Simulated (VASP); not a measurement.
B9H2N10: single point with PBE

B9H2N10, a slab with vacuum:

```xyz
21
Lattice="7.5300 0.0000 0.0000 -3.7650 6.5212 0.0000 0.0000 0.0000 11.0000" Properties=species:S:1:pos:R:3 pbc="T T T"
B     0.0243    0.1273    0.9286
B    -1.2062    2.2977    0.8344
B    -2.4880    4.5042    0.8288
B     2.6169    0.1175    0.8498
B     1.3384    2.2732    0.8300
B     0.0480    4.4200    0.7560
B     5.0803    0.0131    0.8778
B     3.8175    2.2717    1.2638
B     2.5177    4.4357    0.8583
N     1.3010    0.8612    1.0722
N     0.0693    2.9477    0.8160
N    -1.1906    5.2011    0.6680
N     3.8708    0.7280    0.9900
N     2.5431    3.0305    0.8135
N     1.3309    5.1162    0.8498
N     6.3020    0.8408    0.9851
N     5.0652    3.0469    0.8939
N     3.7222    5.2253    1.0629
N     3.6136    2.5373    2.8598
H     3.8688    3.4442    3.0914
H     3.7485    1.7933    3.5635
```

| Item | Value |
| --- | --- |
| Program | VASP 6.6.1 |
| Task | single point |
| Functional | PBE |
| Potentials or basis | VASP PAW PBE potentials, release 64 (B, N, H) |
| Cutoff | 520 eV |
| k mesh | 2 × 2 × 1 |
| Occupations | fermi-dirac, width 0.02 eV |
| Spin | collinear spin |
| Starting moments | [0.0, 0.0, 0.0, 0.0, 0.0, 0.0, 0.0, 0.0, 0.0, 0.0, 0.0, 0.0, 0.0, 0.18, 0.0, 0.0, 0.0, 0.0, 0.15, 0.0, 0.0] μB |

The largest force is 3.621 eV/Å, the band gap on the k mesh is 0.14 eV (least direct gap 0.25 eV) and the net moment is 1.00 μB per cell. The site moments are B -0.00, +0.00, -0.01 (each value once); N +0.01, +0.02, +0.11, +0.00, +0.39 (each value once); H +0.00 μB and the valence electrons inside the program's atomic spheres are B 2.16, 2.14, 2.04, 2.23, 2.10, 2.21, 1.98, 2.32 (each value once); N 3.96, 4.02, 3.98, 4.00, 4.08, 3.99, 3.95, 3.88 (each value once); H 0.80, 0.70.

Forces in eV/Å, atoms in the order of the input:
```
B    0.356  0.806  1.623
B   -0.672 -0.766  0.786
B   -0.330  0.069  0.482
B   -1.844 -0.137  0.779
B   -0.831 -0.190  0.799
B    0.046 -0.300 -0.044
B    0.726  2.030  0.778
B   -0.392 -0.051  0.668
B    2.166 -0.025  0.487
N    1.296 -1.750 -1.689
N   -0.764  2.119 -0.735
N   -0.906 -1.030  0.333
N   -0.934  2.494 -0.160
N    0.940 -1.778 -0.398
N   -3.009  0.678 -0.710
N   -0.075 -0.213 -1.194
N    0.531 -0.126 -0.162
N    2.994 -1.525 -1.350
N    0.326 -3.158 -1.349
H    0.510  2.209  1.171
H   -0.133  0.644 -0.115
```

Levels at points of the mesh, in eV from the valence-band top:
Spin up:
```tsv
k point	band 38	band 39	band 40	band 41	band 42	band 43
(0.00, 0.00, 0.00)	-0.98	-0.09	-0.06	4.07	4.56	5.15
(0.50, 0.00, 0.00)	-1.04	-0.73	-0.26	4.70	4.87	5.02
(0.00, 0.50, 0.00)	-0.99	-0.80	-0.32	4.80	4.92	4.97
(0.50, 0.50, 0.00)	-1.04	-0.70	-0.22	4.65	4.84	5.07
```
Spin down:
| k point | band 35 | band 36 | band 37 | band 38 | band 39 | band 40 | band 41 | band 42 | band 43 | band 44 |
| --- | --- | --- | --- | --- | --- | --- | --- | --- | --- | --- |
| (0.00, 0.00, 0.00) | -1.36 | -1.27 | -0.74 | -0.43 | 0.00 | 0.40 | 4.11 | 4.58 | 5.19 | 5.43 |
| (0.50, 0.00, 0.00) | -1.34 | -1.25 | -1.07 | -0.91 | -0.09 | 0.21 | 4.74 | 4.93 | 5.06 | 5.27 |
| (0.00, 0.50, 0.00) | -1.28 | -1.11 | -0.98 | -0.88 | -0.11 | 0.14 | 4.82 | 4.95 | 5.02 | 5.26 |
| (0.50, 0.50, 0.00) | -1.38 | -1.19 | -1.08 | -0.99 | -0.08 | 0.25 | 4.69 | 4.89 | 5.12 | 5.14 |

It took 15 min on 1 thread of Oxide Virtual Turin-like Processor, on a shared host, peak memory 0.84 GiB.

Caveat: the k points lie up to 0.48 Å⁻¹ apart; there is no dipole correction, which matters where the two faces differ.
